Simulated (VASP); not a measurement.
A run of VASP 6.6.1 is set up as follows.

The input INCAR:

```
ALGO = Normal
EDIFF = 1E-6
ENCUT = 500
GGA_COMPAT = False
ISIF = 2
ISMEAR = -1
LASPH = True
LCHARG = True
LELF = True
LREAL = False
LVHAR = True
LWAVE = False
NBANDS = 15
NELM = 120
PREC = Accurate
SIGMA = 0.05
```

The input KPOINTS:

```
k-points
0
Gamma
  11 11 11
```

POSCAR

```
TePt
1.0
    0.0000000000      2.7181162182      2.7181162182
    2.7181162182      0.0000000000      2.7181162182
    2.7181162182      2.7181162182      0.0000000000
Pt Te
1 1
Direct
    0.0000000000      0.0000000000      0.0000000000
    0.2500000000      0.2500000000      0.2500000000
```

Potentials or basis: VASP PAW LDA potentials, release 64 (Pt, Te).

Run with:

```bash
$ cat potpaw_LDA.64/Pt/POTCAR potpaw_LDA.64/Te/POTCAR > POTCAR
$ mpirun -np 1 vasp_std > vasp.out
```

Task: Predict the pressure.

Result: 49.5 GPa.

Task: What does it give for the band gap on the k mesh?

Result: Zero (bands 8 and 9 overlap by 6.05 eV).

Caveat: the cell stands under pressure; spin-orbit coupling is left out, which moves the levels of the heavy elements.

Time and hardware: the LDA single point behind this (2 atoms in its input) took 33 s of wall time on one MPI rank of Intel Xeon 8481C. The host was shared, so the time is rough.
